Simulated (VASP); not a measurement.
# Mn (Fm-3m) in VASP: a series of runs

Runs on Mn. Level: r2SCAN. Tasks: single point.

Program: VASP 6.6.1. These are calculated values, not measurements. Logs are shortened: lines on timing, memory, paths and dates and some standing lists are left out, and cuts for length are marked.

### Step 1. The cell of the first run

Symmetry: Fm-3m, No. 225, cubic system. Conventional cell: a = 3.327 Å, b = 3.327 Å, c = 3.327 Å, α = 90.00°, β = 90.00°, γ = 90.00°. Within 3.1 Å of Mn (site symmetry m-3m) lie 12 Mn at 2.35 Å.

### Step 2. Single point, r2SCAN (volume scaled by 0.88)

POSCAR

```
Mn
1.0
    0.0000000000      1.6633806609      1.6633806609
    1.6633806609      0.0000000000      1.6633806609
    1.6633806609      1.6633806609      0.0000000000
Mn
1
Direct
    0.0000000000      0.0000000000      0.0000000000
```

INCAR.step1

```
  PREC = Accurate
  ENCUT = 520
  ISMEAR = -1
  SIGMA = 0.1
  LREAL = F
  LASPH = T
  NELM = 60
  NBANDS = 12
  GGA = PE
  ALGO = Normal
  EDIFF = 1E-4
  LWAVE = T
  LCHARG = F
```

INCAR.step2

```
  PREC = Accurate
  ENCUT = 520
  EDIFF = 1E-7
  ISMEAR = -1
  SIGMA = 0.1
  LREAL = F
  LASPH = T
  NELM = 60
  ALGO = Normal
  ISIF = 2
  LWAVE = F
  LCHARG = T
  METAGGA = R2SCAN
  LMIXTAU = T
  LELF = T
  LVHAR = T
  NBANDS = 12
  ISTART = 1
```

KPOINTS

```
regular mesh
0
Gamma
  17 17 17
```

Potentials or basis: VASP PAW PBE potentials, release 64 (Mn_pv).

On the command line:

```sh
cat potpaw_PBE.64/Mn_pv/POTCAR > POTCAR
cp INCAR.step1 INCAR
mpirun -np 1 vasp_std > vasp.out
cp INCAR.step2 INCAR
mpirun -np 1 vasp_std > vasp.out
```

OUTCAR:

```text
PREC = Accurate
   ENCUT = 520
   EDIFF = 1E-7
   ISMEAR = -1
   LREAL = F
   LASPH = T
   NELM = 60
   ISIF = 2
   METAGGA = R2SCAN
   ISTART = 1

 ion  position               nearest neighbor table
   1  0.000  0.000  0.000-

  LATTYP: Found a face centered cubic cell.
 ALAT       =     3.3267613218

  Lattice vectors:

 A1 = (   0.0000000000,   1.6633806609,   1.6633806609)
 A2 = (   1.6633806609,   0.0000000000,   1.6633806609)
 A3 = (   1.6633806609,   1.6633806609,   0.0000000000)

Analysis of symmetry for initial positions (statically):
=====================================================================
 Subroutine PRICEL returns:
 Original cell was already a primitive cell.

 Routine SETGRP: Setting up the symmetry group for a
 face centered cubic supercell.

 Subroutine GETGRP returns: Found 48 space group operations
 (whereof 48 operations were pure point group operations)
 out of a pool of 48 trial point group operations.

The static configuration has the point symmetry O_h .

Analysis of symmetry for dynamics (positions and initial velocities):
=====================================================================
 Subroutine PRICEL returns:
 Original cell was already a primitive cell.

 Routine SETGRP: Setting up the symmetry group for a
 face centered cubic supercell.

 Subroutine GETGRP returns: Found 48 space group operations
 (whereof 48 operations were pure point group operations)
 out of a pool of 48 trial point group operations.

The dynamic configuration has the point symmetry O_h .

 Subroutine INISYM returns: Found 48 space group operations
 (whereof 48 operations are pure point group operations),
 and found     1 'primitive' translations

----------------------------------------------------------------------------------------

                                     Primitive cell

  volume of cell :       9.2046

  direct lattice vectors                    reciprocal lattice vectors
     0.000000000  1.663380661  1.663380661    -0.300592650  0.300592650  0.300592650
     1.663380661  0.000000000  1.663380661     0.300592650 -0.300592650  0.300592650
     1.663380661  1.663380661  0.000000000     0.300592650  0.300592650 -0.300592650

  length of vectors
     2.352375490  2.352375490  2.352375490     0.520641741  0.520641741  0.520641741

  position of ions in fractional coordinates (direct lattice)
     0.000000000  0.000000000  0.000000000

[... 75 lines left out ...]
   EDIFF  = 0.1E-06   stopping-criterion for ELM
   LREAL  =      F    real-space projection
   EDIFFG = 0.1E-05   stopping-criterion for IOM
   NSW    =      0    number of steps for IOM
   IBRION =     -1    ionic relax: 0-MD 1-quasi-New 2-CG
   NFREE  =      0    steps in history (QN), initial steepest desc. (CG)
   ISIF   =      2    stress and relaxation
   ISYM   =      2    0-nonsym 1-usesym 2-fastsym
   POTIM  = 0.5000    time-step for ionic-motion
   TEBEG  =    0.0;   TEEND  =   0.0 temperature during run
   PSTRESS=    0.0 pullay stress
   NELECT =      13.0000    total number of electrons
   NUPDOWN=      -1.0000    fix difference up-down
   EMIN   =  10.00;   EMAX   =-10.00  energy-range for DOS
   EFERMI =   0.00;   METHOD = LEGACY
   ISMEAR =    -1;   SIGMA  =   0.10  broadening in eV -4-tet -1-fermi 0-gaus
   EFERMI_NEDOS =   21; number of points for ismear=-14 and -15
   IALGO  =     38    algorithm
   IMIX   =      4    mixing-type and parameters
     AMIX     =   0.40;   BMIX     =  1.00
     AMIX_MAG =   1.60;   BMIX_MAG =  1.00
  volume/ion in A,a.u.               =       9.20        62.12
  Fermi-wavevector in a.u.,A,eV,Ry     =   1.836768  3.470988 45.902202  3.373717
  Thomas-Fermi vector in A             =   2.889888
   LORBIT       =      0    0 simple, 1 ext, 2 COOP (PROOUT), +10 PAW based schemes
   METAGGA = R2SCAN    functional components
   LHFCALC =     F    Hartree Fock is set to
   AEXX    =    0.0000 exact exchange contribution
   IVDW    =     0    specifies the selected vdW correction
   LEPSILON=     F    determine dielectric tensor
   LRPA    =     F    only Hartree local field effects (RPA)
 non-spin polarized calculation
  energy-cutoff  :      520.00
  volume of cell :        9.20
 maximum number of plane-waves:       263
 NGX is ok and might be reduce to    18
   NGX =  9   NGY =  9   NGZ =  9

 number of electron      12.9999995 magnetization

 Free energy of the ion-electron system (eV)
  ---------------------------------------------------
  ext. energy  EPLUGINS =         0.00000000
  ---------------------------------------------------
  free energy    TOTEN  =       -14.09204746 eV

  energy without entropy =      -14.05385131  energy(sigma->0) =      -14.07294939

 E-fermi :  12.8053     XC(G=0): -16.5131

 val. band max:       12.8048258811   @ k =   0.4706   0.2353   0.0000
 cond. band min:      12.8126183299   @ k =  -0.2941   0.2941   0.0000
 fundamental gap:      0.0077924487
 Fermi energy:        12.8053069880

 k-point     1 :       0.0000    0.0000    0.0000
  band No.  band energies     occupation
      1     -36.5223      2.00000
      2     -36.5223      2.00000
      3     -36.5222      2.00000
      4       3.2457      2.00000
      5      11.2405      2.00000
      6      11.2405      2.00000
      7      11.2405      2.00000
      8      13.5843      0.00083
      9      13.5843      0.00083
     10      35.7846      0.00000
     11      40.8520      0.00000
     12      43.2498      0.00000
[... 331 lines left out ...]
 k-point    24 :      -0.1176    0.0588    0.0000
  band No.  band energies     occupation
      1     -36.7778      2.00000
      2     -36.5854      2.00000
      3     -36.5421      2.00000
      4       4.3120      2.00000
      5      10.7491      2.00000
      6      11.5620      1.99999
      7      11.5775      1.99999
      8      13.2409      0.02533
      9      13.6437      0.00046
     10      35.8441      0.00000
     11      38.1882      0.00000
     12      40.8894      0.00000

 [... further k-points ...]
[... 5 lines left out ...]
  --------------------------------------------------------------------------------------
  -------------------------------------------------------------------------------------
  Total        3.0190956      3.0190956      3.0190956     -0.0000000     -0.0000000      0.0000000
  in kB      525.5118373    525.5118373    525.5118373     -0.0000000     -0.0000000      0.0000000
  external PRESSURE =     525.5118373 kB  Pullay stress =       0.0000000 kB

 VOLUME and BASIS-vectors are now :
 -----------------------------------------------------------------------------
  energy-cutoff  :      520.00
  volume of cell :        9.20
      direct lattice vectors                 reciprocal lattice vectors
     0.000000000  1.663380661  1.663380661    -0.300592650  0.300592650  0.300592650
     1.663380661  0.000000000  1.663380661     0.300592650 -0.300592650  0.300592650
     1.663380661  1.663380661  0.000000000     0.300592650  0.300592650 -0.300592650

 POSITION                                       TOTAL-FORCE (eV/Angst)
 -----------------------------------------------------------------------------------
      0.00000      0.00000      0.00000        -0.000000      0.000000      0.000000
 -----------------------------------------------------------------------------------
    total drift:                                0.000000     -0.000000      0.000000

  FREE ENERGIE OF THE ION-ELECTRON SYSTEM (eV)
  ---------------------------------------------------
  free  energy   TOTEN  =       -14.0920474586 eV

  energy  without entropy=      -14.0538513139  energy(sigma->0) =      -14.07294939
```

OUTCAR.step1:

```text
PREC = Accurate
   ENCUT = 520
   ISMEAR = -1
   LREAL = F
   LASPH = T
   NELM = 60
[... 574 lines left out ...]

 POSITION                                       TOTAL-FORCE (eV/Angst)
 -----------------------------------------------------------------------------------
      0.00000      0.00000      0.00000         0.000000     -0.000000      0.000000
 -----------------------------------------------------------------------------------
    total drift:                                0.000000     -0.000000      0.000000

  FREE ENERGIE OF THE ION-ELECTRON SYSTEM (eV)
  ---------------------------------------------------
  free  energy   TOTEN  =        -8.6815245368 eV

  energy  without entropy=       -8.6392228320  energy(sigma->0) =       -8.66037368
```

OSZICAR.step1:

```text
N       E                     dE             d eps       ncg     rms          rms(c)
DAV:   1     0.740173386652E+02    0.74017E+02   -0.76333E+03  4040   0.144E+03
DAV:   2    -0.891053895060E+01   -0.82928E+02   -0.79553E+02  4080   0.316E+02
DAV:   3    -0.101185957742E+02   -0.12081E+01   -0.12034E+01  4328   0.439E+01
DAV:   4    -0.101246276071E+02   -0.60318E-02   -0.60315E-02  4360   0.299E+00
DAV:   5    -0.101246891003E+02   -0.61493E-04   -0.61491E-04  4284   0.298E-01    0.157E+01
DAV:   6    -0.871872542563E+01    0.14060E+01   -0.30938E+00  4108   0.377E+01    0.123E+00
DAV:   7    -0.869382119898E+01    0.24904E-01   -0.48019E-02  4436   0.382E+00    0.938E-01
DAV:   8    -0.868153678528E+01    0.12284E-01   -0.25918E-03  4196   0.819E-01    0.119E-01
DAV:   9    -0.868152453683E+01    0.12248E-04   -0.44311E-04  4244   0.360E-01
   1 F= -.86815245E+01 E0= -.86603737E+01  d E =-.423017E-01
```

It took 2.3 min on 1 thread of AMD EPYC 7R43 (Zen 3), shared host; peak memory 0.1 GiB.

What came out:

* Free energy: -14.0920 eV
* Pressure: 52.6 GPa

Levels at points of the mesh, in eV from the Fermi level:
```
           k point  band 4  band 5  band 6  band 7  band 8  band 9  band 10  band 11
(0.00, 0.00, 0.00)   -9.56   -1.56   -1.56   -1.56    0.78    0.78    22.98    28.05
```

Caveat: the PAW data sets were made with another functional, which shifts forces and pressure a little; the run has no spin polarisation. Spin polarisation is off, so any magnetic state and its effect on volume and gap are missing.

### Step 3. Single point, r2SCAN (volume scaled by 0.92)

POSCAR

```
Mn
1.0
    0.0000000000      1.6882108987      1.6882108987
    1.6882108987      0.0000000000      1.6882108987
    1.6882108987      1.6882108987      0.0000000000
Mn
1
Direct
    0.0000000000      0.0000000000      0.0000000000
```

INCAR.step1

```
SYSTEM = Mn
  PREC = Accurate
  ENCUT = 520
  ISMEAR = -1
  SIGMA = 0.1
  LREAL = .False.
  LASPH = .True.
  NELM = 100
  NBANDS = 12
  GGA = PE
  ALGO = Normal
  EDIFF = 1E-4
  LWAVE = .True.
  LCHARG = .False.
```

INCAR.step2

```
SYSTEM = Mn
  PREC = Accurate
  ENCUT = 520
  EDIFF = 1E-6
  ISMEAR = -1
  SIGMA = 0.1
  LREAL = .False.
  LASPH = .True.
  NELM = 100
  ALGO = Normal
  ISIF = 2
  LWAVE = .False.
  LCHARG = .False.
  METAGGA = R2SCAN
  LMIXTAU = .True.
  NBANDS = 12
  ISTART = 1
```

KPOINTS

```
Automatic mesh
0
Gamma
  17 17 17
  0 0 0
```

Potentials or basis: VASP PAW PBE potentials, release 64 (Mn_pv).

On the command line:

```sh
cat potpaw_PBE.64/Mn_pv/POTCAR > POTCAR
cp INCAR.step1 INCAR
mpirun -np 1 vasp_std > vasp.out
cp INCAR.step2 INCAR
mpirun -np 1 vasp_std > vasp.out
```

Wall time 2.3 min (1 thread of AMD EPYC 7R43 (Zen 3), shared host); peak memory 0.1 GiB.

Results (log left out):

```yaml
Free_energy: -14.2009 eV
Pressure: 31.3 GPa
```

Levels at points of the mesh, in eV from the Fermi level:
```tsv
k point	band 3	band 4	band 5	band 6	band 7	band 8	band 9	band 10	band 11	band 12
(0.00, 0.00, 0.00)	-49.38	-9.38	-1.47	-1.47	-1.47	0.74	0.74	22.71	27.95	29.84
```

Caveat: the PAW data sets were made with another functional, which shifts forces and pressure a little; the run has no spin polarisation. Spin polarisation is off, so any magnetic state and its effect on volume and gap are missing.
